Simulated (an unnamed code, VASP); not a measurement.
## LaH in VASP and in the unnamed code

The input INCAR:

```
PREC = Accurate
ENCUT = 600
EDIFF = 1E-6
ISMEAR = 0
SIGMA = 0.1
LREAL = F
LASPH = T
NELM = 60
ALGO = Fast
ISIF = 3
LWAVE = F
LCHARG = F
GGA = PE
IBRION = 2
NSW = 100
EDIFFG = -0.01
```

KPOINTS

```
regular mesh
0
Gamma
  14 14 14
```

The input POSCAR:

```
LaH
1.0
    0.0000000000      2.6358098879      2.6358098879
    2.6358098879      0.0000000000      2.6358098879
    2.6358098879      2.6358098879      0.0000000000
La H
1 1
Direct
    0.0000000000      0.0000000000      0.0000000000
    0.5000000000      0.5000000000      0.5000000000
```

Input for the unnamed code:

```yaml
crystal:
  lattice:
    - [0.0, 2.6358098879, 2.6358098879]
    - [2.6358098879, 0.0, 2.6358098879]
    - [2.6358098879, 2.6358098879, 0.0]
  atoms:
    - { symbol: La, position: [0.0, 0.0, 0.0] }
    - { symbol: H, position: [0.5, 0.5, 0.5] }
basis:
  ecutwfc: 420
kpoints:
  mp_grid: { grid: [14, 14, 14] }
hamiltonian:
  xc: pbe
scf:
  occupations: { method: gaussian, width: 0.1 }
output:
  forces: true
  stress: true
  eigenvalues: true
relax:
  adjacent_minimum: "off"
  f_tol: 0.01
  max_steps: 80
  cell: { stress_tol: 0.05 }
```

Alike in both runs: task relaxation of cell and atoms; functional PBE; k mesh 14 × 14 × 14; occupations gaussian, width 0.1 eV; no spin polarisation.

|  | VASP | unnamed code |
| --- | --- | --- |
| version | VASP 6.6.1 | unnamed code |
| potentials or method | VASP PAW PBE potentials, release 64 (La, H) | scalar-relativistic, plane waves, PAW |
| plane-wave cutoff (eV) | 600 | 420 |
| valence electrons in the cell | 12 | 12 |

```tsv
	VASP	unnamed code	unnamed code less VASP
gap on the k mesh at the Fermi level, each at its own relaxed structure (eV)	none	none	-
relaxed volume (Å³/atom)	18.23	18.24	+0.005
relaxed length of the cell vector where the two differ most in proportion (Å)	3.722	3.723	+0.0004
```

A gap of «none» marks a metal or a gap that the smearing closes.

Neither program's run includes spin-orbit coupling.

How long it took:

- unnamed code: 13 s of wall time on 1 thread of an Arm Neoverse V1, started by `dft run input.yaml --threads 1 --pin off --max-ram 2560MiB --backend cpu --events-out ev --progress --plain --runs-dir out`.

Each run was timed once on a shared host, so it is rough. The unnamed code's time covers its whole relaxation, of 4 steps. The unnamed code was a development build.
